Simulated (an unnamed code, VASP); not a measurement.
# Two plane-wave programs on C

```xyz
2
Lattice="0.0000 1.7980 1.7980 1.7980 0.0000 1.7980 1.7980 1.7980 0.0000" Properties=species:S:1:pos:R:3 pbc="T T T"
C     0.0000    0.0000    0.0000
C     0.8990    0.8990    0.8990
```

Change from the starting cell: volume scaled by 1.03, PAW files.

Alike in both runs: task electric field gradients; functional r2SCAN; k mesh 14 × 14 × 14; occupations fermi-dirac, width 0.03 eV; no spin polarisation.

|  | VASP | unnamed code |
| --- | --- | --- |
| version | VASP 6.6.1 | unnamed code |
| potentials or method | VASP PAW PBE potentials, release 64 (C_h) | PAW with the unnamed code's default frozen-core files, scalar-relativistic |
| plane-wave cutoff (eV) | 1060 | 500 |
| valence electrons in the cell | 8 | 8 |

```csv
,VASP,unnamed code,unnamed code less VASP
gap on the k mesh at the Fermi level (eV),4.29,4.29,-0.001
```

VASP's potentials were made for PBE, not for r2SCAN.

Cost of the runs:

|  | VASP | unnamed code |
| --- | --- | --- |
| wall time | not given | 2.3 s |
| run on | 1 core | 1 thread |
| processor | AMD EPYC 7R43 (Zen 3) | not recorded |
| launch command | `mpirun -np 1 vasp_std > vasp.out` | `dft run input.yaml --threads 1 --pin off --max-ram 2048MiB --backend cpu --events-out ev --progress --plain --runs-dir out` |

Each run was timed once on a shared host, so it is rough. A run may also have computed things that aren't shown. The unnamed code was a development build. These times show the scale of the cost.
